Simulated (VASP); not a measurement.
Fe: elastic constants with PBEsol

Crystal: Fe.

```xyz
2
Lattice="2.4342 0.0000 0.0000 -1.2171 2.1080 0.0000 0.0000 0.0000 3.8419" Properties=species:S:1:pos:R:3 pbc="T T T"
Fe    1.2171    0.7027    2.8815
Fe    0.0000    1.4054    0.9605
```

This isn't the form of Fe at room conditions, which is bcc.

```json
{
  "Program": "VASP 6.6.1",
  "Task": "elastic constants",
  "Functional": "PBEsol",
  "Potentials or basis": "VASP PAW PBE potentials, release 64 (Fe)",
  "Cutoff": "600 eV",
  "k mesh": "9 × 9 × 5",
  "Occupations": "fermi-dirac, width 0.05 eV",
  "Spin": "collinear spin, ferromagnetic start",
  "Starting moments": "[3.0, 3.0] μB",
  "Dipole correction": "no",
  "Ions in elastic constants": "relaxed",
  "Further INCAR settings": "ALGO = Normal; EDIFF = 1e-08; IBRION = 6; POTIM = 0.015; NSW = 1; ISIF = 3"
}
```

```json
{"Net moment": "0.00 μB per cell", "Valence electrons inside the program's atomic spheres": "Fe 7.61", "Voigt bulk modulus": "314 GPa", "Highest phonon frequency at Γ": "344 cm⁻¹"}
```

Phonon frequencies in cm⁻¹ (negative: imaginary):
| q point | frequencies |
| --- | --- |
| (0.000, 0.000, 0.000) | 0 0 0 253 253 344 |

Elastic tensor in Voigt notation (GPa, in the Cartesian axes of the cell as first typed):
```
582 194 149   0   0   0
194 582 149   0   0   0
149 149 675   0   0   0
  0   0   0 189   0   0
  0   0   0   0 189   0
  0   0   0   0   0 194
```

Clamped-ion elastic tensor (GPa):
```
596 180 149   0   0   0
180 596 149   0   0   0
149 149 675   0   0   0
  0   0   0 189   0   0
  0   0   0   0 189   0
  0   0   0   0   0 208
```

Wall time 5.1 min on 1 thread of AMD EPYC 9R45 96-Core Processor (Zen 5) (shared host), peak memory 0.24 GiB.

Note on the elastic constants: the pressures along x, y and z are −2.6, −2.6 and −1.3 GPa, from OUTCAR's first "in kB" line. By the convention of its IBRION = 6 tables, VASP leaves the pressure out of the nine constants of the upper-left block (C11, C12, …, C33). The slopes of stress against strain, which give the moduli and decide stability, include it. So each of those nine had the mean of the pressures along its two axes added, and the others, such as C44, are unchanged. For a stress that isn't hydrostatic this is approximate, and the constants may still be off by about 1.3 GPa. That makes C11 582 GPa in place of 585, and the Voigt bulk modulus 314 GPa in place of 316.

Caveat: the cell is under stress, which shifts elastic constants; the moments typed at the start vanished in this run; the PAW data sets were made with another functional, which shifts forces and pressure a little.
